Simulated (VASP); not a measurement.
# Li (P6_3/mmc) in VASP: notebook

Runs on Li. Level: PBE. Tasks: single point.

Program: VASP 6.6.1. These are calculated values, not measurements. Logs are shortened: lines on timing, memory, paths and dates and some standing lists are left out, and cuts for length are marked.

### 1 The cell of the first run

It takes space group P6_3/mmc (No. 194, hexagonal). Conventional cell: a = 3.034 Å, b = 3.034 Å, c = 10.216 Å, α = 90.00°, β = 90.00°, γ = 120.00°. Within 4.0 Å of Li (site symmetry -3m) lie 12 Li at 3.03 to 3.10 Å. Within 4.0 Å of Li (site symmetry -6m2) lie 12 Li at 3.03 to 3.10 Å.

This isn't the form of Li at room conditions, which is bcc.

### 2 Single point, PBE

File INCAR:

```
SYSTEM = Li
ALGO = Normal
EDIFF = 1E-6
ENCUT = 750
GGA = PE
GGA_COMPAT = .False.
ISIF = 2
ISMEAR = 0
LASPH = .True.
LCHARG = .True.
LELF = .True.
LREAL = .False.
LVHAR = .True.
LWAVE = .False.
NBANDS = 14
NELM = 120
PREC = Accurate
SIGMA = 0.1
```

File KPOINTS:

```
k-points
0
Gamma
  6 6 2
  0 0 0
```

File POSCAR:

```
Li
1.0
    3.0343856762      0.0000000000      0.0000000000
   -1.5171928381      2.6278550805      0.0000000000
    0.0000000000      0.0000000000     10.2162076700
Li
4
Direct
    0.0000000000      0.0000000000      0.0000000000
    0.3333333333      0.6666666667      0.2500000000
    0.0000000000      0.0000000000      0.5000000000
    0.6666666667      0.3333333333      0.7500000000
```

Potentials or basis: VASP PAW PBE potentials, release 64 (Li_sv).

Command:

```bash
cat potpaw_PBE.64/Li_sv/POTCAR > POTCAR
mpirun -np 1 vasp_std > vasp.out
```

OUTCAR:

```text
SYSTEM = Li
   EDIFF = 1E-6
   ENCUT = 750
   GGA = PE
   ISIF = 2
   ISMEAR = 0
   LASPH = .True.
   LREAL = .False.
   NELM = 120
   PREC = Accurate

 ion  position               nearest neighbor table
   1  0.000  0.000  0.000-
   2  0.333  0.667  0.250-
   3  0.000  0.000  0.500-
   4  0.667  0.333  0.750-

  LATTYP: Found a hexagonal cell.
 ALAT       =     3.0343856762
 C/A-ratio  =     3.3668125150

  Lattice vectors:

 A1 = (   3.0343856762,   0.0000000000,   0.0000000000)
 A2 = (  -1.5171928381,   2.6278550805,   0.0000000000)
 A3 = (   0.0000000000,   0.0000000000,  10.2162076700)

Analysis of symmetry for initial positions (statically):
=====================================================================
 Subroutine PRICEL returns:
 Original cell was already a primitive cell.

 Routine SETGRP: Setting up the symmetry group for a
 hexagonal supercell.

 Subroutine GETGRP returns: Found 24 space group operations
 (whereof 12 operations were pure point group operations)
 out of a pool of 24 trial point group operations.

The static configuration has the point symmetry D_3d.
 The point group associated with its full space group is D_6h.

Analysis of symmetry for dynamics (positions and initial velocities):
=====================================================================
 Subroutine PRICEL returns:
 Original cell was already a primitive cell.

 Routine SETGRP: Setting up the symmetry group for a
 hexagonal supercell.

 Subroutine GETGRP returns: Found 24 space group operations
 (whereof 12 operations were pure point group operations)
 out of a pool of 24 trial point group operations.

The dynamic configuration has the point symmetry D_3d.
 The point group associated with its full space group is D_6h.

 Subroutine INISYM returns: Found 24 space group operations
 (whereof 12 operations are pure point group operations),
 and found     1 'primitive' translations

----------------------------------------------------------------------------------------

                                     Primitive cell

  volume of cell :      81.4633

  direct lattice vectors                    reciprocal lattice vectors
     3.034385676  0.000000000  0.000000000     0.329555998  0.190269244  0.000000000
    -1.517192838  2.627855080  0.000000000     0.000000000  0.380538488  0.000000000
     0.000000000  0.000000000 10.216207670     0.000000000  0.000000000  0.097883680

  length of vectors
     3.034385676  3.034385676 10.216207670     0.380538488  0.380538488  0.097883680

  position of ions in fractional coordinates (direct lattice)
     0.000000000  0.000000000  0.000000000
     0.333333333  0.666666667  0.250000000
     0.000000000  0.000000000  0.500000000
     0.666666667  0.333333333  0.750000000

  ion indices of the primitive-cell ions
   primitive index   ion index
                 1           1
                 2           2
                 3           3
                 4           4

----------------------------------------------------------------------------------------

 KPOINTS: k-points

Automatic generation of k-mesh.
 Grid dimensions read from file:
 generate k-points for:    6    6    2

 Generating k-lattice:

  Cartesian coordinates                     Fractional coordinates (reciprocal lattice)
     0.054926000  0.031711541  0.000000000     0.166666667 -0.000000000  0.000000000
     0.000000000  0.063423081  0.000000000     0.000000000  0.166666667  0.000000000
     0.000000000  0.000000000  0.048941840     0.000000000  0.000000000  0.500000000

  Length of vectors
     0.063423081  0.063423081  0.048941840

  Shift w.r.t. Gamma in fractional coordinates (k-lattice)
     0.000000000  0.000000000  0.000000000

 Subroutine IBZKPT returns following result:
 ===========================================

 Found     14 irreducible k-points:

 Following reciprocal coordinates:
            Coordinates               Weight
  0.000000  0.000000  0.000000      1.000000
  0.166667  0.000000  0.000000      6.000000
  0.333333 -0.000000  0.000000      6.000000
  0.500000 -0.000000  0.000000      3.000000
  0.166667  0.166667  0.000000      6.000000
  0.333333  0.166667  0.000000     12.000000
  0.333333  0.333333  0.000000      2.000000
  0.000000  0.000000  0.500000      1.000000
  0.166667  0.000000  0.500000      6.000000
  0.333333 -0.000000  0.500000      6.000000
  0.500000 -0.000000  0.500000      3.000000
  0.166667  0.166667  0.500000      6.000000
  0.333333  0.166667  0.500000     12.000000
  0.333333  0.333333  0.500000      2.000000
   k-points           NKPTS =     14   k-points in BZ     NKDIM =     14   number of bands    NBANDS=     14
   number of dos      NEDOS =    301   number of ions     NIONS =      4
   total plane-waves  NPLWV =  75264
   dimension x,y,z NGX =    28 NGY =   28 NGZ =   96
   dimension x,y,z NGXF=    56 NGYF=   56 NGZF=  192
   ions per type =               4
   NGX,Y,Z   is equivalent  to a cutoff of  15.34, 15.34, 15.62 a.u.
   NGXF,Y,Z  is equivalent  to a cutoff of  30.68, 30.68, 31.24 a.u.
 SYSTEM =  Li
   PREC   = accura    normal or accurate (medium, high low for compatibility)
   ISTART =      0    job   : 0-new  1-cont  2-samecut
   ICHARG =      2    charge: 1-file 2-atom 10-const
   ISPIN  =      1    spin polarized calculation?
   LNONCOLLINEAR =      F non collinear calculations
   LSORBIT =      F    spin-orbit coupling
   LASPH  =      T    aspherical Exc in radial PAW
   ENCUT  =  750.0 eV  55.12 Ry    7.42 a.u.   6.78  6.78 22.81*2*pi/ulx,y,z
   NELM   =    120;   NELMIN=  2; NELMDL= -5     # of ELM steps
   EDIFF  = 0.1E-05   stopping-criterion for ELM
   LREAL  =      F    real-space projection
   EDIFFG = 0.1E-04   stopping-criterion for IOM
   NSW    =      0    number of steps for IOM
   IBRION =     -1    ionic relax: 0-MD 1-quasi-New 2-CG
   NFREE  =      0    steps in history (QN), initial steepest desc. (CG)
   ISIF   =      2    stress and relaxation
   ISYM   =      2    0-nonsym 1-usesym 2-fastsym
   POTIM  = 0.5000    time-step for ionic-motion
   TEBEG  =    0.0;   TEEND  =   0.0 temperature during run
   PSTRESS=    0.0 pullay stress
   NELECT =      12.0000    total number of electrons
   NUPDOWN=      -1.0000    fix difference up-down
   EMIN   =  10.00;   EMAX   =-10.00  energy-range for DOS
   EFERMI =   0.00;   METHOD = LEGACY
   ISMEAR =     0;   SIGMA  =   0.10  broadening in eV -4-tet -1-fermi 0-gaus
   EFERMI_NEDOS =   21; number of points for ismear=-14 and -15
   IALGO  =     38    algorithm
   IMIX   =      4    mixing-type and parameters
     AMIX     =   0.40;   BMIX     =  1.00
     AMIX_MAG =   1.60;   BMIX_MAG =  1.00
  volume/ion in A,a.u.               =      20.37       137.44
  Fermi-wavevector in a.u.,A,eV,Ry     =   0.864599  1.633855 10.170777  0.747531
  Thomas-Fermi vector in A             =   1.982719
   LORBIT       =      0    0 simple, 1 ext, 2 COOP (PROOUT), +10 PAW based schemes
   GGA     = PE    functional components
   LHFCALC =     F    Hartree Fock is set to
   AEXX    =    0.0000 exact exchange contribution
   IVDW    =     0    specifies the selected vdW correction
   LEPSILON=     F    determine dielectric tensor
   LRPA    =     F    only Hartree local field effects (RPA)
 non-spin polarized calculation
 Gauss-broadening in eV      SIGMA  =   0.10
  energy-cutoff  :      750.00
  volume of cell :       81.46
 maximum number of plane-waves:      3830
 NGX is ok and might be reduce to    28

 number of electron      12.0000011 magnetization

 Free energy of the ion-electron system (eV)
  ---------------------------------------------------
  ext. energy  EPLUGINS =         0.00000000
  ---------------------------------------------------
  free energy    TOTEN  =        -7.60650312 eV

  energy without entropy =       -7.59720822  energy(sigma->0) =       -7.60185567

 E-fermi :   0.5306     XC(G=0):  -7.0326

 val. band max:        0.4409434179   @ k =   0.0000   0.0000   0.0000
 cond. band min:       0.6173670811   @ k =   0.5000  -0.0000   0.0000
 fundamental gap:      0.1764236633
 Fermi energy:         0.5305684522

 k-point     1 :       0.0000    0.0000    0.0000
  band No.  band energies     occupation
      1     -45.9190      2.00000
      2     -45.9117      2.00000
      3     -45.9106      2.00000
      4     -45.9032      2.00000
      5      -2.9532      2.00000
      6      -1.8846      2.00000
      7      -1.8837      2.00000
      8       0.4409      1.79502
      9       3.2659      0.00000
     10       8.0927      0.00000
     11       8.0955      0.00000
     12      13.4476      0.00000
     13      13.4476      0.00000
     14      13.9998      0.00000

 k-point     2 :       0.1667    0.0000    0.0000
  band No.  band energies     occupation
      1     -45.9148      2.00000
      2     -45.9084      2.00000
      3     -45.9073      2.00000
      4     -45.9009      2.00000
      5      -2.5022      2.00000
      6      -1.4214      2.00000
      7      -1.4198      2.00000
      8       1.0342      0.00000
      9       3.4450      0.00000
     10       8.2461      0.00000
     11       8.3075      0.00000
     12      10.2835      0.00000
     13      11.1775      0.00000
     14      11.3638      0.00000

 k-point     3 :       0.3333   -0.0000    0.0000
  band No.  band energies     occupation
      1     -45.9058      2.00000
      2     -45.9018      2.00000
      3     -45.9007      2.00000
      4     -45.8968      2.00000
      5      -1.1548      2.00000
      6      -0.0797      2.00000
      7      -0.0755      2.00000
      8       2.7974      0.00000
      9       3.4423      0.00000
     10       6.0061      0.00000
     11       6.4818      0.00000
     12       7.2619      0.00000
     13       9.5531      0.00000
     14       9.6033      0.00000

 k-point     4 :       0.5000   -0.0000    0.0000
  band No.  band energies     occupation
      1     -45.9006      2.00000
      2     -45.8986      2.00000
      3     -45.8974      2.00000
      4     -45.8954      2.00000
      5       0.6174      0.21963
      6       1.1540      0.00000
      7       1.3286      0.00000
      8       1.9052      0.00000
      9       3.9836      0.00000
     10       4.0472      0.00000
     11       5.5089      0.00000
     12       6.1781      0.00000
     13       7.0059      0.00000
     14       8.0204      0.00000

 k-point     5 :       0.1667    0.1667    0.0000
  band No.  band energies     occupation
      1     -45.9081      2.00000
      2     -45.9035      2.00000
      3     -45.9023      2.00000
      4     -45.8977      2.00000
      5      -1.5969      2.00000
      6      -0.5065      2.00000
      7      -0.5039      2.00000
      8       2.2143      0.00000
      9       3.7355      0.00000
     10       7.2698      0.00000
     11       8.0899      0.00000
[... 106 lines left out ...]
 k-point    12 :       0.1667    0.1667    0.5000
  band No.  band energies     occupation
      1     -45.9066      2.00000
      2     -45.9066      2.00000
      3     -45.8992      2.00000
      4     -45.8992      2.00000
      5      -1.3249      2.00000
      6      -1.3249      2.00000
      7       0.8509      0.00001
      8       0.8509      0.00001
      9       5.6207      0.00000
     10       5.6207      0.00000
     11       7.7356      0.00000
     12       7.7356      0.00000
     13       8.8212      0.00000
     14       8.8212      0.00000

 k-point    13 :       0.3333    0.1667    0.5000
  band No.  band energies     occupation
      1     -45.8999      2.00000
      2     -45.8999      2.00000
      3     -45.8961      2.00000
      4     -45.8961      2.00000
      5       0.4370      1.81437
      6       0.4370      1.81437
      7       2.2939      0.00000
      8       2.2939      0.00000
      9       4.3173      0.00000
     10       4.3173      0.00000
     11       5.9230      0.00000
     12       5.9230      0.00000
     13       7.0108      0.00000
     14       7.0108      0.00000

 k-point    14 :       0.3333    0.3333    0.5000
  band No.  band energies     occupation
      1     -45.8969      2.00000
      2     -45.8969      2.00000
      3     -45.8958      2.00000
      4     -45.8958      2.00000
      5       2.2544      0.00000
      6       2.2544      0.00000
      7       2.8876      0.00000
      8       2.8876      0.00000
      9       3.1384      0.00000
     10       3.1384      0.00000
     11       4.6525      0.00000
     12       4.6525      0.00000
     13       6.9472      0.00000
     14       6.9472      0.00000

------------------------ aborting loop because EDIFF is reached ----------------------------------------

  FORCE on cell =-STRESS in cart. coord.  units (eV):
  Direction    XX          YY          ZZ          XY          YZ          ZX
  --------------------------------------------------------------------------------------
  -------------------------------------------------------------------------------------
  Total        0.3336492      0.3336492     -0.9457273      0.0000000     -0.0000000      0.0000000
  in kB        6.5620382      6.5620382    -18.6000707      0.0000000     -0.0000000      0.0000000
  external PRESSURE =      -1.8253314 kB  Pullay stress =       0.0000000 kB

 VOLUME and BASIS-vectors are now :
 -----------------------------------------------------------------------------
  energy-cutoff  :      750.00
  volume of cell :       81.46
      direct lattice vectors                 reciprocal lattice vectors
     3.034385676  0.000000000  0.000000000     0.329555998  0.190269244  0.000000000
    -1.517192838  2.627855080  0.000000000     0.000000000  0.380538488  0.000000000
     0.000000000  0.000000000 10.216207670     0.000000000  0.000000000  0.097883680

 POSITION                                       TOTAL-FORCE (eV/Angst)
 -----------------------------------------------------------------------------------
      0.00000      0.00000      0.00000        -0.000000      0.000000      0.000000
     -0.00000      1.75190      2.55405         0.000000      0.000000     -0.000000
      0.00000      0.00000      5.10810        -0.000000      0.000000      0.000000
      1.51719      0.87595      7.66216        -0.000000     -0.000000      0.000000
 -----------------------------------------------------------------------------------
    total drift:                                0.000000     -0.000000      0.000000

  FREE ENERGIE OF THE ION-ELECTRON SYSTEM (eV)
  ---------------------------------------------------
  free  energy   TOTEN  =        -7.6065031162 eV

  energy  without entropy=       -7.5972082197  energy(sigma->0) =       -7.60185567
```

It took 51 s on 1 thread of Intel Xeon 8259CL, shared host; peak memory 0.25 GiB.

Results:

| Item | Value |
| --- | --- |
| Free energy | -7.6065 eV |
| Pressure | -0.2 GPa |
| Band gap on the k mesh | zero (bands 6 and 7 overlap by 4.15 eV) |

Stress tensor (GPa, compression positive):
```
 0.66  0.00  0.00
 0.00  0.66  0.00
 0.00  0.00 -1.86
```

Caveat: the k points lie up to 0.40 Å⁻¹ apart, too coarse for converged energies and pressures of a metal.

### 3 Single point, PBE

File INCAR:

```
PREC = Accurate
ENCUT = 750
EDIFF = 1E-6
ISMEAR = 0
SIGMA = 0.1
LREAL = False
LASPH = True
NELM = 120
ALGO = Normal
ISIF = 2
LWAVE = False
LCHARG = False
GGA = PE
NBANDS = 14
GGA_COMPAT = False
```

File KPOINTS:

```
regular mesh
0
Gamma
  6 6 2
```

POSCAR is that of step 2.

Potentials or basis: VASP PAW PBE potentials, release 64 (Li_sv).

Command:

```bash
cat potpaw_PBE.64/Li_sv/POTCAR > POTCAR
mpirun -np 1 vasp_std > vasp.out
```

OUTCAR:

```text
PREC = Accurate
   ENCUT = 750
   EDIFF = 1E-6
   ISMEAR = 0
   LREAL = False
   LASPH = True
   NELM = 120
   ISIF = 2
   GGA = PE

 ion  position               nearest neighbor table
   1  0.000  0.000  0.000-
   2  0.333  0.667  0.250-
   3  0.000  0.000  0.500-
   4  0.667  0.333  0.750-

  LATTYP: Found a hexagonal cell.
 ALAT       =     3.0343856762
 C/A-ratio  =     3.3668125150
[... 423 lines left out ...]

  FORCE on cell =-STRESS in cart. coord.  units (eV):
  Direction    XX          YY          ZZ          XY          YZ          ZX
  --------------------------------------------------------------------------------------
  -------------------------------------------------------------------------------------
  Total        0.3336492      0.3336492     -0.9457273      0.0000000     -0.0000000      0.0000000
  in kB        6.5620382      6.5620382    -18.6000707      0.0000000     -0.0000000      0.0000000
  external PRESSURE =      -1.8253314 kB  Pullay stress =       0.0000000 kB

 VOLUME and BASIS-vectors are now :
 -----------------------------------------------------------------------------
  energy-cutoff  :      750.00
  volume of cell :       81.46
      direct lattice vectors                 reciprocal lattice vectors
     3.034385676  0.000000000  0.000000000     0.329555998  0.190269244  0.000000000
    -1.517192838  2.627855080  0.000000000     0.000000000  0.380538488  0.000000000
     0.000000000  0.000000000 10.216207670     0.000000000  0.000000000  0.097883680

 POSITION                                       TOTAL-FORCE (eV/Angst)
 -----------------------------------------------------------------------------------
      0.00000      0.00000      0.00000        -0.000000      0.000000      0.000000
     -0.00000      1.75190      2.55405         0.000000      0.000000     -0.000000
      0.00000      0.00000      5.10810        -0.000000      0.000000      0.000000
      1.51719      0.87595      7.66216        -0.000000     -0.000000      0.000000
 -----------------------------------------------------------------------------------
    total drift:                                0.000000     -0.000000      0.000000

  FREE ENERGIE OF THE ION-ELECTRON SYSTEM (eV)
  ---------------------------------------------------
  free  energy   TOTEN  =        -7.6065031162 eV

  energy  without entropy=       -7.5972082197  energy(sigma->0) =       -7.60185567
```

Run time: 39 s. Hardware: 1 thread of Intel Xeon 8259CL, shared host; peak memory 0.25 GiB.

Results:

```yaml
Free_energy: -7.6065 eV
Pressure: -0.2 GPa
Band_gap_on_the_k_mesh: zero (bands 6 and 7 overlap by 4.15 eV)
```

Caveat: the k points lie up to 0.40 Å⁻¹ apart, too coarse for converged energies and pressures of a metal.

(Continued in part 2 of 2.)

The gap in the log of VASP goes by the Fermi energy; the results here count the filled bands.